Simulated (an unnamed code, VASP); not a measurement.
ZnO: VASP beside the unnamed code

```
Zn O
1.0
     3.23598    0.00000    0.00000
    -1.61799    2.80244    0.00000
     0.00000    0.00000    5.20918
Zn O
2 2
Cartesian
  1.6180 0.9341 2.6055
  0.0000 1.8683 0.0010
  1.6180 0.9341 4.5847
  0.0000 1.8683 1.9801
```

Alike in both runs: functional r2SCAN; k mesh 9 × 9 × 6; occupations gaussian, width 0.02 eV; no spin polarisation.

The unnamed code relaxed the structure, and its values are those at the end. VASP's run is a single point on that final structure, the one shown.

|  | VASP | unnamed code |
| --- | --- | --- |
| version | VASP 6.6.1 | unnamed code |
| potentials or method | VASP PAW PBE potentials, release 64 (Zn, O) | scalar-relativistic, plane waves, PAW |
| plane-wave cutoff (eV) | 660 | 500 |
| valence electrons in the cell | 36 | 36 |

VASP gave:

* gap on the k mesh at the Fermi level (eV): 1.24
* least direct gap on the mesh (eV): 1.24
* pressure (GPa): 0.6
* rms of the force components (eV/Å): 0.003

Problem. Estimate the unnamed code's values.

Solution. gap on the k mesh at the Fermi level (eV): 1.24; least direct gap on the mesh (eV): 1.24; pressure (GPa): 0.0; rms of the force components (eV/Å): 0.003.

VASP's potentials were made for PBE, not for r2SCAN.

Cost of the runs:

|  | VASP | unnamed code |
| --- | --- | --- |
| wall time | not given | 71 s |
| run on | 1 core | 1 thread |
| processor | virtual AMD Turin | Arm Neoverse V1 |
| launch command | `mpirun -np 1 vasp_std > vasp.out` | `dft run input.yaml --threads 1 --pin off --max-ram 2560MiB --backend cpu --events-out ev --progress --plain --runs-dir out` |

Each run was timed once on a host shared with other jobs, which can slow it. The unnamed code's time covers its whole relaxation, of 5 steps. The unnamed code was a development build.
